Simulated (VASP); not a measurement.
# Si (Fd-3m) in VASP: single point with LDA

Aim: the single point of Si with LDA.

All numbers are computed with VASP 6.6.1; they aren't measurements. Logs are shortened: lines on timing, memory, paths and dates and some standing lists are left out, and cuts for length are marked.

**1. The cell of the first run**

It takes space group Fd-3m (No. 227, cubic). Conventional cell: a = 5.402 Å, b = 5.402 Å, c = 5.402 Å, α = 90.00°, β = 90.00°, γ = 90.00°. Within 3.1 Å of Si (site symmetry -43m) lie 4 Si at 2.34 Å.

**2. Single point, LDA**

Input file INCAR:

```
SYSTEM = Si
PREC     = Accurate       ! precision mode
ENCUT    = 500            ! plane-wave cutoff, eV
EDIFF    = 1E-6           ! SCF threshold, eV
ISMEAR   = 0              ! smearing method
SIGMA    = 0.02           ! smearing width, eV
LREAL    = .False.        ! projectors in reciprocal space
LASPH    = .True.         ! aspherical terms in the spheres
NELM     = 120            ! most SCF steps
ALGO     = Normal         ! electronic algorithm
ISIF     = 2              ! what is computed and relaxed
LWAVE    = .False.        ! write WAVECAR
LCHARG   = .False.        ! write CHGCAR
GGA      = CA             ! functional
NBANDS   = 11             ! bands
GGA_COMPAT= .False.
```

Input file KPOINTS:

```
regular mesh
0
Gamma
  8 8 8
  0 0 0
```

Input file POSCAR:

```
Si
1.0
    0.0000000000      2.7009711377      2.7009711377
    2.7009711377      0.0000000000      2.7009711377
    2.7009711377      2.7009711377      0.0000000000
Si
2
Direct
    0.7500000000      0.7500000000      0.7500000000
    0.5000000000      0.5000000000      0.5000000000
```

Potentials or basis: VASP PAW LDA potentials, release 64 (Si).

Command:

```sh
> cat potpaw_LDA.64/Si/POTCAR > POTCAR
> mpirun -np 1 vasp_std > vasp.out
```

OUTCAR:

```text
SYSTEM = Si
   PREC = Accurate
   ENCUT = 500
   EDIFF = 1E-6
   ISMEAR = 0
   LREAL = .False.
   LASPH = .True.
   NELM = 120
   ISIF = 2
   GGA = CA

 ion  position               nearest neighbor table
   1  0.750  0.750  0.750-   2 2.34   2 2.34   2 2.34   2 2.34
   2  0.500  0.500  0.500-   1 2.34   1 2.34   1 2.34   1 2.34

  LATTYP: Found a face centered cubic cell.
 ALAT       =     5.4019422754

  Lattice vectors:

 A1 = (   0.0000000000,   2.7009711377,   2.7009711377)
 A2 = (   2.7009711377,   0.0000000000,   2.7009711377)
 A3 = (   2.7009711377,   2.7009711377,   0.0000000000)

Analysis of symmetry for initial positions (statically):
=====================================================================
 Subroutine PRICEL returns:
 Original cell was already a primitive cell.

 Routine SETGRP: Setting up the symmetry group for a
 face centered cubic supercell.

 Subroutine GETGRP returns: Found 48 space group operations
 (whereof 24 operations were pure point group operations)
 out of a pool of 48 trial point group operations.

The static configuration has the point symmetry T_d .
 The point group associated with its full space group is O_h .

Analysis of symmetry for dynamics (positions and initial velocities):
=====================================================================
 Subroutine PRICEL returns:
 Original cell was already a primitive cell.

 Routine SETGRP: Setting up the symmetry group for a
 face centered cubic supercell.

 Subroutine GETGRP returns: Found 48 space group operations
 (whereof 24 operations were pure point group operations)
 out of a pool of 48 trial point group operations.

The dynamic configuration has the point symmetry T_d .
 The point group associated with its full space group is O_h .

 Subroutine INISYM returns: Found 48 space group operations
 (whereof 24 operations are pure point group operations),
 and found     1 'primitive' translations

----------------------------------------------------------------------------------------

                                     Primitive cell

  volume of cell :      39.4085

  direct lattice vectors                    reciprocal lattice vectors
     0.000000000  2.700971138  2.700971138    -0.185118602  0.185118602  0.185118602
     2.700971138  0.000000000  2.700971138     0.185118602 -0.185118602  0.185118602
     2.700971138  2.700971138  0.000000000     0.185118602  0.185118602 -0.185118602

  length of vectors
     3.819750015  3.819750015  3.819750015     0.320634823  0.320634823  0.320634823

  position of ions in fractional coordinates (direct lattice)
     0.750000000  0.750000000  0.750000000
     0.500000000  0.500000000  0.500000000

  ion indices of the primitive-cell ions
   primitive index   ion index
                 1           1
                 2           2

----------------------------------------------------------------------------------------

 KPOINTS: regular mesh

Automatic generation of k-mesh.
 Grid dimensions read from file:
 generate k-points for:    8    8    8

 Generating k-lattice:

  Cartesian coordinates                     Fractional coordinates (reciprocal lattice)
    -0.023139825  0.023139825  0.023139825     0.125000000  0.000000000  0.000000000
     0.023139825 -0.023139825  0.023139825     0.000000000  0.125000000  0.000000000
     0.023139825  0.023139825 -0.023139825     0.000000000  0.000000000  0.125000000

  Length of vectors
     0.040079353  0.040079353  0.040079353

  Shift w.r.t. Gamma in fractional coordinates (k-lattice)
     0.000000000  0.000000000  0.000000000

 Subroutine IBZKPT returns following result:
 ===========================================

 Found     29 irreducible k-points:

 Following reciprocal coordinates:
            Coordinates               Weight
  0.000000  0.000000  0.000000      1.000000
  0.125000  0.000000  0.000000      8.000000
  0.250000  0.000000  0.000000      8.000000
  0.375000  0.000000  0.000000      8.000000
  0.500000  0.000000  0.000000      4.000000
  0.125000  0.125000  0.000000      6.000000
[... 16 lines left out ...]
  0.500000  0.250000  0.125000     48.000000
 -0.375000  0.250000  0.125000     24.000000
 [... further k-points ...]
   k-points           NKPTS =     29   k-points in BZ     NKDIM =     29   number of bands    NBANDS=     11
   number of dos      NEDOS =    301   number of ions     NIONS =      2
   total plane-waves  NPLWV =  21952
   dimension x,y,z NGX =    28 NGY =   28 NGZ =   28
   dimension x,y,z NGXF=    56 NGYF=   56 NGZF=   56
   ions per type =               2
   NGX,Y,Z   is equivalent  to a cutoff of  12.19, 12.19, 12.19 a.u.
   NGXF,Y,Z  is equivalent  to a cutoff of  24.37, 24.37, 24.37 a.u.
 SYSTEM =  Si
   PREC   = accura    normal or accurate (medium, high low for compatibility)
   ISTART =      0    job   : 0-new  1-cont  2-samecut
   ICHARG =      2    charge: 1-file 2-atom 10-const
   ISPIN  =      1    spin polarized calculation?
   LNONCOLLINEAR =      F non collinear calculations
   LSORBIT =      F    spin-orbit coupling
   LASPH  =      T    aspherical Exc in radial PAW
   ENCUT  =  500.0 eV  36.75 Ry    6.06 a.u.   6.96  6.96  6.96*2*pi/ulx,y,z
   NELM   =    120;   NELMIN=  2; NELMDL= -5     # of ELM steps
   EDIFF  = 0.1E-05   stopping-criterion for ELM
   LREAL  =      F    real-space projection
   EDIFFG = 0.1E-04   stopping-criterion for IOM
   NSW    =      0    number of steps for IOM
   IBRION =     -1    ionic relax: 0-MD 1-quasi-New 2-CG
   NFREE  =      0    steps in history (QN), initial steepest desc. (CG)
   ISIF   =      2    stress and relaxation
   ISYM   =      2    0-nonsym 1-usesym 2-fastsym
   POTIM  = 0.5000    time-step for ionic-motion
   TEBEG  =    0.0;   TEEND  =   0.0 temperature during run
   PSTRESS=    0.0 pullay stress
   NELECT =       8.0000    total number of electrons
   NUPDOWN=      -1.0000    fix difference up-down
   EMIN   =  10.00;   EMAX   =-10.00  energy-range for DOS
   EFERMI =   0.00;   METHOD = LEGACY
   ISMEAR =     0;   SIGMA  =   0.02  broadening in eV -4-tet -1-fermi 0-gaus
   EFERMI_NEDOS =   21; number of points for ismear=-14 and -15
   IALGO  =     38    algorithm
   IMIX   =      4    mixing-type and parameters
     AMIX     =   0.40;   BMIX     =  1.00
     AMIX_MAG =   1.60;   BMIX_MAG =  1.00
  volume/ion in A,a.u.               =      19.70       132.97
  Fermi-wavevector in a.u.,A,eV,Ry     =   0.962147  1.818195 12.595285  0.925727
  Thomas-Fermi vector in A             =   2.091581
   LORBIT       =      0    0 simple, 1 ext, 2 COOP (PROOUT), +10 PAW based schemes
   GGA     = CA    functional components
   LHFCALC =     F    Hartree Fock is set to
   AEXX    =    0.0000 exact exchange contribution
   IVDW    =     0    specifies the selected vdW correction
   LEPSILON=     F    determine dielectric tensor
   LRPA    =     F    only Hartree local field effects (RPA)
 non-spin polarized calculation
 Gauss-broadening in eV      SIGMA  =   0.02
  energy-cutoff  :      500.00
  volume of cell :       39.41
 maximum number of plane-waves:      1012
   NGX = 13   NGY = 13   NGZ = 13

 number of electron       8.0000001 magnetization

 Free energy of the ion-electron system (eV)
  ---------------------------------------------------
  ext. energy  EPLUGINS =         0.00000000
  ---------------------------------------------------
  free energy    TOTEN  =       -11.91552722 eV

  energy without entropy =      -11.91552722  energy(sigma->0) =      -11.91552722

 E-fermi :   6.0811     XC(G=0):  -9.6652

 val. band max:        5.9350722487   @ k =   0.0000   0.0000   0.0000
 cond. band min:       6.4244050232   @ k =   0.3750   0.3750   0.0000
 fundamental gap:      0.4893327745
 Fermi energy:         6.0811415204

 k-point     1 :       0.0000    0.0000    0.0000
  band No.  band energies     occupation
      1      -6.1320      2.00000
      2       5.9351      2.00000
      3       5.9351      2.00000
      4       5.9351      2.00000
      5       8.4652      0.00000
      6       8.4652      0.00000
      7       8.4652      0.00000
      8       9.3273      0.00000
      9      13.6702      0.00000
     10      13.6702      0.00000
     11      13.6793      0.00000

 k-point     2 :       0.1250    0.0000    0.0000
  band No.  band energies     occupation
      1      -5.9250      2.00000
      2       4.3178      2.00000
      3       5.6409      2.00000
      4       5.6409      2.00000
      5       8.4029      0.00000
      6       8.8958      0.00000
      7       8.8958      0.00000
      8      10.6585      0.00000
      9      13.1591      0.00000
     10      13.1591      0.00000
     11      14.4933      0.00000

 k-point     3 :       0.2500    0.0000    0.0000
  band No.  band energies     occupation
      1      -5.3204      2.00000
      2       1.9629      2.00000
      3       5.1657      2.00000
      4       5.1657      2.00000
      5       7.9185      0.00000
      6       9.4101      0.00000
      7       9.4101      0.00000
      8      12.8300      0.00000
      9      13.1037      0.00000
     10      13.1037      0.00000
     11      14.7638      0.00000

 k-point     4 :       0.3750    0.0000    0.0000
  band No.  band energies     occupation
      1      -4.4099      2.00000
      2      -0.0854      2.00000
      3       4.8378      2.00000
      4       4.8378      2.00000
      5       7.5501      0.00000
      6       9.3376      0.00000
      7       9.3376      0.00000
      8      13.6475      0.00000
      9      14.5068      0.00000
     10      14.5068      0.00000
     11      15.5646      0.00000

 k-point     5 :       0.5000    0.0000    0.0000
  band No.  band energies     occupation
      1      -3.7530      2.00000
      2      -1.1307      2.00000
      3       4.7260      2.00000
      4       4.7260      2.00000
      5       7.4211      0.00000
      6       9.2194      0.00000
      7       9.2194      0.00000
      8      13.4718      0.00000
      9      16.4931      0.00000
     10      16.4931      0.00000
     11      17.2097      0.00000
[... 211 lines left out ...]
 k-point    21 :       0.5000    0.5000    0.0000
  band No.  band energies     occupation
      1      -1.9303      2.00000
      2      -1.9303      2.00000
      3       3.0401      2.00000
      4       3.0401      2.00000
      5       6.5079      0.00000
      6       6.5079      0.00000
      7      16.0491      0.00000
      8      16.0491      0.00000
      9      16.9072      0.00000
     10      16.9072      0.00000
     11      18.5137      0.00000

 k-point    22 :       0.3750    0.2500    0.1250
  band No.  band energies     occupation
      1      -4.7831      2.00000
      2       1.6241      2.00000
      3       3.1590      2.00000
      4       4.4842      2.00000
      5       8.3145      0.00000
      6       9.8058      0.00000
      7      10.0501      0.00000
      8      11.4202      0.00000
      9      13.7147      0.00000
     10      16.2147      0.00000
     11      16.9147      0.00000

 k-point    23 :       0.5000    0.2500    0.1250
  band No.  band energies     occupation
      1      -3.8787      2.00000
      2       0.0469      2.00000
      3       2.5459      2.00000
      4       3.9690      2.00000
      5       8.7417      0.00000
      6       9.4312      0.00000
      7      10.9000      0.00000
      8      11.8495      0.00000
      9      14.9446      0.00000
     10      15.6229      0.00000
     11      17.8701      0.00000

 k-point    24 :      -0.3750    0.2500    0.1250
  band No.  band energies     occupation
      1      -3.2085      2.00000
      2      -0.9220      2.00000
      3       2.4194      2.00000
      4       3.7332      2.00000
      5       8.9552      0.00000
      6       8.9746      0.00000
      7      11.8274      0.00000
      8      13.0035      0.00000
      9      13.3030      0.00000
     10      16.4683      0.00000
     11      17.6291      0.00000

 [... further k-points ...]

------------------------ aborting loop because EDIFF is reached ----------------------------------------

  FORCE on cell =-STRESS in cart. coord.  units (eV):
  Direction    XX          YY          ZZ          XY          YZ          ZX
  --------------------------------------------------------------------------------------
  -------------------------------------------------------------------------------------
  Total        0.0136364      0.0136364      0.0136364      0.0000000      0.0000000      0.0000000
  in kB        0.5543969      0.5543969      0.5543969      0.0000000      0.0000000      0.0000000
  external PRESSURE =       0.5543969 kB  Pullay stress =       0.0000000 kB

 VOLUME and BASIS-vectors are now :
 -----------------------------------------------------------------------------
  energy-cutoff  :      500.00
  volume of cell :       39.41
      direct lattice vectors                 reciprocal lattice vectors
     0.000000000  2.700971138  2.700971138    -0.185118602  0.185118602  0.185118602
     2.700971138  0.000000000  2.700971138     0.185118602 -0.185118602  0.185118602
     2.700971138  2.700971138  0.000000000     0.185118602  0.185118602 -0.185118602

 POSITION                                       TOTAL-FORCE (eV/Angst)
 -----------------------------------------------------------------------------------
      4.05146      4.05146      4.05146         0.000000      0.000000      0.000000
      2.70097      2.70097      2.70097        -0.000000     -0.000000     -0.000000
 -----------------------------------------------------------------------------------
    total drift:                                0.000000      0.000000     -0.000000

  FREE ENERGIE OF THE ION-ELECTRON SYSTEM (eV)
  ---------------------------------------------------
  free  energy   TOTEN  =       -11.9155272214 eV

  energy  without entropy=      -11.9155272214  energy(sigma->0) =      -11.91552722
```

Wall time 6.8 s (1 thread of Intel Xeon 8481C, shared host); peak memory 0.13 GiB.

Results:

| Quantity | Value |
| --- | --- |
| Free energy | -11.9155 eV |
| Pressure | 0.1 GPa |
| Band gap on the k mesh | 0.49 eV (least direct gap 2.53 eV) |

A k mesh can miss the band edges.
